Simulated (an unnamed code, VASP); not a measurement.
# Two plane-wave programs on HfO2

```
Hf O
1.0
     5.28594    0.00000    0.00000
     0.00000    5.06756    0.00000
     0.00000    0.00000    5.09429
Hf O
4 8
Direct
  0.03297 0.26698 0.24135
  0.46703 0.26698 0.74135
  0.53297 0.73302 0.24135
  0.96703 0.73302 0.74135
  0.36695 0.06996 0.38027
  0.13305 0.06996 0.88027
  0.73268 0.46075 0.49138
  0.76732 0.46075 0.99138
  0.26732 0.53925 0.99138
  0.23268 0.53925 0.49138
  0.86695 0.93004 0.38027
  0.63305 0.93004 0.88027
```

Alike in both runs: functional PBE; k mesh 4 × 4 × 4; occupations gaussian, width 0.1 eV; no spin polarisation.

The unnamed code relaxed the structure, and its values are those at the end. VASP's run is a single point on that final structure, the one shown.

|  | VASP | unnamed code |
| --- | --- | --- |
| version | VASP 6.6.1 | unnamed code |
| potentials or method | VASP PAW PBE potentials, release 64 (Hf_pv, O) | scalar-relativistic, plane waves, PAW |
| plane-wave cutoff (eV) | 520 | 420 |
| valence electrons in the cell | 88 | 152 |

The unnamed code gave:

- gap on the k mesh at the Fermi level (eV): 4.39
- least direct gap on the mesh (eV): 4.58
- pressure (GPa): 0.2
- rms of the force components (eV/Å): 0.018

Q: What did VASP give for the same quantities?

A: gap on the k mesh at the Fermi level (eV): 4.34; least direct gap on the mesh (eV): 4.54; pressure (GPa): -2.9; rms of the force components (eV/Å): 0.038.

VASP's potentials hold 88 valence electrons a cell and the unnamed code's 152, so a difference there can come from the potentials and not from the codes.

Neither program's run includes spin-orbit coupling.

Time and hardware:

- unnamed code: 46 s of wall time on 2 threads of an Intel Xeon Platinum 8488C (Sapphire Rapids), started by `dft run input.yaml --threads 2 --pin off --max-ram 5120MiB --backend cpu --events-out ev --progress --plain --runs-dir out`.

Each time is that of a single run on a host shared with other jobs, which can slow it. The unnamed code's time covers its whole relaxation, of 4 steps. The unnamed code was a development build. These times show the scale of the cost.
